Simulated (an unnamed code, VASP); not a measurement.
## Two plane-wave programs on NbH8

```
CELL_PARAMETERS angstrom
-3.51572 3.51572 1.41835
3.51572 -3.51572 1.41835
3.51572 3.51572 -1.41835
ATOMIC_POSITIONS crystal
Nb 0.00000 0.00000 0.00000
H 0.36000 0.36000 0.72000
H 0.36000 0.64000 0.00000
H 0.64000 0.64000 0.28000
H 0.64000 0.36000 0.00000
H 0.00000 0.26299 0.26299
H 0.26299 0.00000 0.26299
H 0.00000 0.73701 0.73701
H 0.73701 0.00000 0.73701
```

Change from the starting cell: species swapped into the TiPt8 type (I4/mmm, No. 139).

Alike in both runs: functional PBE; k mesh 6 × 6 × 6; occupations gaussian, width 0.1 eV; no spin polarisation.

The unnamed code relaxed the structure, and its values are those at the end. VASP's run is a single point on that final structure, the one shown.

|  | VASP | unnamed code |
| --- | --- | --- |
| version | VASP 6.6.1 | unnamed code |
| potentials or method | VASP PAW PBE potentials, release 64 (Nb_sv, H) | scalar-relativistic, plane waves, PAW |
| plane-wave cutoff (eV) | 520 | 420 |
| valence electrons in the cell | 21 | 21 |

The unnamed code gave:

```
gap on the k mesh at the Fermi level (eV) : none
pressure (GPa)                            : 0.2
rms of the force components (eV/Å)        : 0.006
```

Question: Which values does VASP return?

Answer: gap on the k mesh at the Fermi level (eV): none; pressure (GPa): -0.1; rms of the force components (eV/Å): 0.008.

A gap of «none» marks a metal or a gap that the smearing closes. The functional is the same, so the differences come from potentials, cutoffs and numerics.

The k mesh is coarse, so the values compare programs but aren't converged.

Time and hardware:

- unnamed code: 39 s of wall time on 1 thread of an Arm Neoverse N1, started by `dft run input.yaml --threads 1 --pin off --max-ram 2560MiB --backend cpu --events-out ev --progress --plain --runs-dir out`.

Each run was timed once on a host shared with other jobs, which can slow it. The unnamed code's time covers its whole relaxation, of 9 steps. The unnamed code was a development build. These times show the scale of the cost.
